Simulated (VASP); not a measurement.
# TaH (I4_1/amd) in VASP: single point with PBE

Aim: the single point of TaH with PBE.

Program: VASP 6.6.1. These are calculated values, not measurements. Logs are shortened: lines on timing, memory, paths and dates and some standing lists are left out, and cuts for length are marked.

## (1) The cell of the first run

Symmetry: I4_1/amd, No. 141, tetragonal system. Conventional cell: a = 4.720 Å, b = 4.720 Å, c = 8.090 Å, α = 90.00°, β = 90.00°, γ = 90.00°. Ta (site symmetry 2mm) has 2 H at 1.79 Å within 2.4 Å. Within 2.4 Å of H (site symmetry 2/m) lie 2 Ta at 1.79 Å and 2 H at 2.36 Å.

The cell was generated, and may not be a known phase.

## (2) Single point, PBE

INCAR

```
PREC = Accurate
ENCUT = 500
EDIFF = 1E-6
ISMEAR = 0
SIGMA = 0.2
LREAL = F
LASPH = T
NELM = 120
ALGO = Normal
ISIF = 2
LWAVE = F
LCHARG = F
GGA = PE
NBANDS = 34
GGA_COMPAT = F
```

KPOINTS

```
regular mesh
0
Gamma
  4 4 4
```

POSCAR

```
TaH
1.0
   -2.3602080838      2.3602080838      4.0449681452
    2.3602080838     -2.3602080838      4.0449681452
    2.3602080838      2.3602080838     -4.0449681452
Ta H
4 4
Direct
    0.7089284695      0.7089284695      0.0000000000
    0.4589284695      0.9589284695      0.5000000000
    0.0410715305      0.5410715305      0.5000000000
    0.2910715305      0.2910715305      0.0000000000
    0.8750000000      0.1250000000      0.7500000000
    0.3750000000      0.1250000000      0.2500000000
    0.8750000000      0.6250000000      0.7500000000
    0.8750000000      0.1250000000      0.2500000000
```

Potentials or basis: VASP PAW PBE potentials, release 64 (Ta_pv, H).

Run with:

```bash
> cat potpaw_PBE.64/Ta_pv/POTCAR potpaw_PBE.64/H/POTCAR > POTCAR
> mpirun -np 1 vasp_std > vasp.out
```

OUTCAR:

```text
PREC = Accurate
   ENCUT = 500
   EDIFF = 1E-6
   ISMEAR = 0
   LREAL = F
   LASPH = T
   NELM = 120
   ISIF = 2
   GGA = PE

 ion  position               nearest neighbor table
   1  0.709  0.709  0.000-   7 1.79   8 1.79   3 2.72   3 2.72   2 3.11   2 3.11   2 3.11   2 3.11
                             4 3.38   4 3.40   4 3.40   4 3.40   4 3.40   3 3.58   3 3.58
   2  0.459  0.959  0.500-   5 1.79   6 1.79   4 2.72   4 2.72   1 3.11   1 3.11   1 3.11   1 3.11
                             3 3.38   3 3.40   3 3.40   3 3.40   3 3.40   4 3.58   4 3.58
   3  0.041  0.541  0.500-   7 1.79   8 1.79   1 2.72   1 2.72   4 3.11   4 3.11   4 3.11   4 3.11
                             2 3.38   2 3.40   2 3.40   2 3.40   2 3.40   1 3.58   1 3.58
   4  0.291  0.291  0.000-   5 1.79   6 1.79   2 2.72   2 2.72   3 3.11   3 3.11   3 3.11   3 3.11
                             1 3.38   1 3.40   1 3.40   1 3.40   1 3.40   2 3.58   2 3.58
   5  0.875  0.125  0.750-   2 1.79   4 1.79
   6  0.375  0.125  0.250-   2 1.79   4 1.79
   7  0.875  0.625  0.750-   1 1.79   3 1.79
   8  0.875  0.125  0.250-   1 1.79   3 1.79

  LATTYP: Found a body centered tetragonal cell.
 ALAT       =     4.7204161676
 C/A-ratio  =     1.7138184438

  Lattice vectors:

 A1 = (  -2.3602080838,   2.3602080838,   4.0449681452)
 A2 = (   2.3602080838,  -2.3602080838,   4.0449681452)
 A3 = (   2.3602080838,   2.3602080838,  -4.0449681452)

Analysis of symmetry for initial positions (statically):
=====================================================================
 Subroutine PRICEL returns:
 Original cell was already a primitive cell.

 Routine SETGRP: Setting up the symmetry group for a
 body centered tetragonal supercell.

 Subroutine GETGRP returns: Found 16 space group operations
 (whereof  8 operations were pure point group operations)
 out of a pool of 16 trial point group operations.

The static configuration has the point symmetry D_2d.
 The point group associated with its full space group is D_4h.

Analysis of symmetry for dynamics (positions and initial velocities):
=====================================================================
 Subroutine PRICEL returns:
 Original cell was already a primitive cell.

 Routine SETGRP: Setting up the symmetry group for a
 body centered tetragonal supercell.

 Subroutine GETGRP returns: Found 16 space group operations
 (whereof  8 operations were pure point group operations)
 out of a pool of 16 trial point group operations.

[... 107 lines left out ...]
   ISIF   =      2    stress and relaxation
   ISYM   =      2    0-nonsym 1-usesym 2-fastsym
   POTIM  = 0.5000    time-step for ionic-motion
   TEBEG  =    0.0;   TEEND  =   0.0 temperature during run
   PSTRESS=    0.0 pullay stress
   NELECT =      48.0000    total number of electrons
   NUPDOWN=      -1.0000    fix difference up-down
   EMIN   =  10.00;   EMAX   =-10.00  energy-range for DOS
   EFERMI =   0.00;   METHOD = LEGACY
   ISMEAR =     0;   SIGMA  =   0.20  broadening in eV -4-tet -1-fermi 0-gaus
   EFERMI_NEDOS =   21; number of points for ismear=-14 and -15
   IALGO  =     38    algorithm
   IMIX   =      4    mixing-type and parameters
     AMIX     =   0.40;   BMIX     =  1.00
     AMIX_MAG =   1.60;   BMIX_MAG =  1.00
  volume/ion in A,a.u.               =      11.27        76.03
  Fermi-wavevector in a.u.,A,eV,Ry     =   1.326977  2.507623 23.958058  1.760868
  Thomas-Fermi vector in A             =   2.456324
   LORBIT       =      0    0 simple, 1 ext, 2 COOP (PROOUT), +10 PAW based schemes
   GGA     = PE    functional components
   LHFCALC =     F    Hartree Fock is set to
   AEXX    =    0.0000 exact exchange contribution
   IVDW    =     0    specifies the selected vdW correction
   LEPSILON=     F    determine dielectric tensor
   LRPA    =     F    only Hartree local field effects (RPA)
 non-spin polarized calculation
 Gauss-broadening in eV      SIGMA  =   0.20
  energy-cutoff  :      500.00
  volume of cell :       90.13
 maximum number of plane-waves:      2335
 NGX is ok and might be reduce to    40

 number of electron      48.0000003 magnetization

 Free energy of the ion-electron system (eV)
  ---------------------------------------------------
  ext. energy  EPLUGINS =         0.00000000
  ---------------------------------------------------
  free energy    TOTEN  =       -58.25472307 eV

  energy without entropy =      -58.20934569  energy(sigma->0) =      -58.23203438

 E-fermi :   4.9148     XC(G=0): -11.9148

 val. band max:        4.8839671359   @ k =   0.0000   0.0000   0.0000
 cond. band min:       4.9897107758   @ k =  -0.2500  -0.2500   0.2500
 fundamental gap:      0.1057436399
 Fermi energy:         4.9147757869

 k-point     1 :       0.0000    0.0000    0.0000
  band No.  band energies     occupation
      1     -29.7271      2.00000
      2     -29.7271      2.00000
      3     -29.7191      2.00000
      4     -29.6575      2.00000
      5     -29.6575      2.00000
      6     -29.5563      2.00000
[... 470 lines left out ...]
     33       9.1202      0.00000
     34       9.1208      0.00000

------------------------ aborting loop because EDIFF is reached ----------------------------------------

  FORCE on cell =-STRESS in cart. coord.  units (eV):
  Direction    XX          YY          ZZ          XY          YZ          ZX
  --------------------------------------------------------------------------------------
  -------------------------------------------------------------------------------------
  Total        0.0188895      0.0188895      0.0662284      0.0000000      0.0000000      0.0000000
  in kB        0.3357799      0.3357799      1.1772791      0.0000000      0.0000000      0.0000000
  external PRESSURE =       0.6162797 kB  Pullay stress =       0.0000000 kB

 VOLUME and BASIS-vectors are now :
 -----------------------------------------------------------------------------
  energy-cutoff  :      500.00
  volume of cell :       90.13
      direct lattice vectors                 reciprocal lattice vectors
    -2.360208084  2.360208084  4.044968145     0.000000000  0.211845728  0.123610368
     2.360208084 -2.360208084  4.044968145     0.211845728  0.000000000  0.123610368
     2.360208084  2.360208084 -4.044968145     0.211845728  0.211845728  0.000000000

 POSITION                                       TOTAL-FORCE (eV/Angst)
 -----------------------------------------------------------------------------------
      0.00000      0.00000      5.73519         0.000000     -0.000000      0.020909
      2.36021      0.00000      3.71270        -0.000000      0.000000      0.020909
      2.36021      0.00000      0.33227        -0.000000      0.000000     -0.020909
      0.00000      0.00000      2.35475         0.000000     -0.000000     -0.020909
      0.00000      3.54031      1.01124        -0.000000     -0.000000     -0.000000
      0.00000      1.18010      1.01124        -0.000000     -0.000000     -0.000000
      1.18010      2.36021      3.03373        -0.000000     -0.000000      0.000000
     -1.18010      2.36021      3.03373        -0.000000     -0.000000      0.000000
 -----------------------------------------------------------------------------------
    total drift:                               -0.000000      0.000000     -0.000000

  FREE ENERGIE OF THE ION-ELECTRON SYSTEM (eV)
  ---------------------------------------------------
  free  energy   TOTEN  =       -58.2547230743 eV

  energy  without entropy=      -58.2093456948  energy(sigma->0) =      -58.23203438
```

stdout:

```text
POSCAR found type information on POSCAR TaH
 POSCAR found :  2 types and       8 ions
 scaLAPACK will be used
 LDA part: xc-table for (Slater+PW92), standard interpolation
 POSCAR, INCAR and KPOINTS ok, starting setup
 FFT: planning ... GRIDC
 FFT: planning ... GRID_SOFT
 FFT: planning ... GRID
 WAVECAR not read
 entering main loop
```

It took 52 s on 1 thread of Intel Xeon (Emerald Rapids), shared host; peak memory 0.24 GiB.

What came out:

| Item | Value |
| --- | --- |
| Free energy | -58.2547 eV |
| Pressure | 0.1 GPa |
| Largest force | 0.021 eV/Å |
| Band gap on the k mesh | zero (bands 24 and 25 overlap by 0.36 eV) |

Forces on the atoms (eV/Å):
```
Ta   0.000  0.000  0.021
Ta   0.000  0.000  0.021
Ta   0.000  0.000 -0.021
Ta   0.000  0.000 -0.021
H    0.000  0.000  0.000
H    0.000  0.000  0.000
H    0.000  0.000  0.000
H    0.000  0.000  0.000
```

Stress tensor (GPa, compression positive):
```
0.03 0.00 0.00
0.00 0.03 0.00
0.00 0.00 0.12
```

Levels at points of the mesh, in eV from the Fermi level:
```
           k point  band 20  band 21  band 22  band 23  band 24  band 25  band 26  band 27  band 28  band 29
(0.00, 0.00, 0.00)    -1.94    -1.68    -1.68    -0.03    -0.03     0.19     1.38     2.18     2.60     2.69
(0.50, 0.00, 0.00)    -1.93    -1.70    -1.65    -0.95    -0.49     0.97     1.13     1.23     2.03     2.69
(0.50, 0.50, 0.00)    -2.30    -1.78    -1.78    -0.44    -0.44     0.46     0.46     1.66     1.66     1.85
(0.50, 0.50, 0.50)    -1.58    -1.02    -1.02    -0.18    -0.18     0.45     0.45     1.34     1.34     1.84
```

Caveat: the k points lie up to 0.39 Å⁻¹ apart; spin-orbit coupling is left out, which moves the levels of the heavy elements.

The gap in the log of VASP goes by the Fermi energy; the results here count the filled bands.